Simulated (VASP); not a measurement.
ThSi3: single point with PBE

The system is ThSi3.

```
Th Si
1.0
     4.25591    0.00000    0.00000
     0.00000    4.25591    0.00000
     0.00000    0.00000    4.25591
Th Si
1 3
Direct
  0.00000 0.00000 0.00000
  0.50000 0.50000 0.00000
  0.50000 0.00000 0.50000
  0.00000 0.50000 0.50000
```

- Program: VASP 6.6.1
- Task: single point
- Functional: PBE
- Potentials or basis: VASP PAW PBE potentials, release 64 (Th, Si)
- Cutoff: 500 eV
- k mesh: 8 × 8 × 8
- Occupations: gaussian, width 0.1 eV
- Spin: no spin polarisation

| Item | Value |
| --- | --- |
| Pressure | -0.2 GPa |
| Band gap on the k mesh | zero (bands 12 and 13 overlap by 2.85 eV) |

Levels at points of the mesh, in eV from the Fermi level:
```csv
k point,band 9,band 10,band 11,band 12,band 13,band 14,band 15,band 16
"(0.00, 0.00, 0.00)",-2.72,-2.72,0.13,0.13,0.13,1.25,1.25,1.25
"(0.50, 0.00, 0.00)",-3.55,-3.18,-0.55,-0.55,0.29,0.88,1.95,2.44
"(0.50, 0.50, 0.00)",-2.37,-2.37,-1.00,-0.75,0.19,0.19,2.65,2.65
"(0.50, 0.50, 0.50)",-2.20,-2.20,-2.20,2.27,2.27,2.27,2.37,2.97
```

Wall time 43 s on 1 thread of Intel Xeon 8259CL (shared host), peak memory 0.21 GiB.

Caveat: spin-orbit coupling is left out, which moves the levels of the heavy elements.
